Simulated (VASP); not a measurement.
Here is a VASP 6.6.1 calculation.

File INCAR:

```
SYSTEM = BN
ALGO     = Normal         ! electronic algorithm
EDIFF    = 1E-6           ! SCF threshold, eV
ENCUT    = 600            ! plane-wave cutoff, eV
GGA      = PS             ! functional
GGA_COMPAT= .FALSE.      
ISIF     = 2              ! what is computed and relaxed
ISMEAR   = 0              ! smearing method
LASPH    = .TRUE.         ! aspherical terms in the spheres
LCHARG   = .FALSE.        ! write CHGCAR
LREAL    = .FALSE.        ! projectors in reciprocal space
LWAVE    = .FALSE.        ! write WAVECAR
NBANDS   = 16             ! bands
NELM     = 120            ! most SCF steps
PREC     = Accurate       ! precision mode
SIGMA    = 0.01           ! smearing width, eV
```

The input KPOINTS:

```
k-points
0
G
  12 12 6
  0 0 0
```

Contents of POSCAR:

```
BN
1.0
    2.5500000000      0.0000000000      0.0000000000
   -1.2750000000      2.2083647797      0.0000000000
    0.0000000000      0.0000000000      4.2100000000
B N
2 2
Direct
    0.3333333333      0.6666666667     -0.0002827206
    0.6666666667      0.3333333333      0.4997172794
    0.3333333333      0.6666666667      0.3742827206
    0.6666666667      0.3333333333      0.8742827206
```

Potentials or basis: VASP PAW PBE potentials, release 64 (B, N).

Run with:

```sh
$ cat potpaw_PBE.64/B/POTCAR potpaw_PBE.64/N/POTCAR > POTCAR
$ mpirun -np 1 vasp_std > vasp.out
```

Predict the largest force.

0.003 eV/Å.

Estimate the pressure.

-3.0 GPa.

Estimate the band gap on the k mesh.

4.97 eV (least direct gap 8.18 eV).

Forces on the atoms (eV/Å):
```
B    0.000  0.000  0.003
B    0.000  0.000  0.003
N    0.000  0.000 -0.003
N    0.000  0.000 -0.003
```

Caveat: the cell differs from its parent crystal (atoms moved along the polar distortion); the PAW data sets were made with another functional, which shifts forces and pressure a little. A k mesh can miss the band edges.

Timing: the PBEsol single point behind this (4 atoms in its input) took 42 s of wall time on one MPI rank of Intel Xeon 8481C. The host was shared with other jobs, which can slow a run.
